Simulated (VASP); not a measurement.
## I: single point with LDA

I:

```
CELL_PARAMETERS angstrom
3.58866 -2.14132 0.00000
3.58866 2.14132 0.00000
0.00000 0.00000 9.62721
ATOMIC_POSITIONS crystal
I 0.82543 0.17457 0.12318
I 0.67457 0.32543 0.62318
I 0.17457 0.82543 0.87682
I 0.32543 0.67457 0.37682
```

* Program: VASP 6.6.1
* Task: single point
* Functional: LDA
* Potentials or basis: VASP PAW LDA potentials, release 64 (I)
* Cutoff: 520 eV
* k mesh: 12 × 12 × 5
* Occupations: fermi-dirac, width 0.05 eV
* Spin: no spin polarisation

* Pressure: 0.0 GPa
* Largest force: 0.028 eV/Å
* Band gap on the k mesh: 0.67 eV (least direct gap 0.94 eV)

Forces on the atoms (eV/Å):
```
I    0.000  0.026 -0.010
I    0.000 -0.026 -0.010
I    0.000 -0.026  0.010
I    0.000  0.026  0.010
```

Stress tensor (GPa, compression positive):
```
-0.03  0.00  0.00
 0.00  0.06  0.00
 0.00  0.00 -0.15
```

Levels at points of the mesh, in eV from the valence-band top:
```csv
k point,band 12,band 13,band 14,band 15,band 16,band 17
"(0.00, 0.00, 0.00)",-0.94,-0.47,0.00,1.01,1.98,4.38
"(0.50, 0.00, 0.00)",-1.79,-1.03,-1.03,2.15,2.15,4.72
"(0.50, 0.50, 0.00)",-1.79,-1.28,-0.77,0.76,1.62,4.15
```

Run time: 6.2 min on 1 thread of Intel(R) Xeon(R) Platinum 8375C CPU @ 2.90GHz (Ice Lake) (shared host), peak memory 0.42 GiB.

Caveat: spin-orbit coupling is left out, which moves the levels of the heavy elements. A k mesh can miss the band edges.
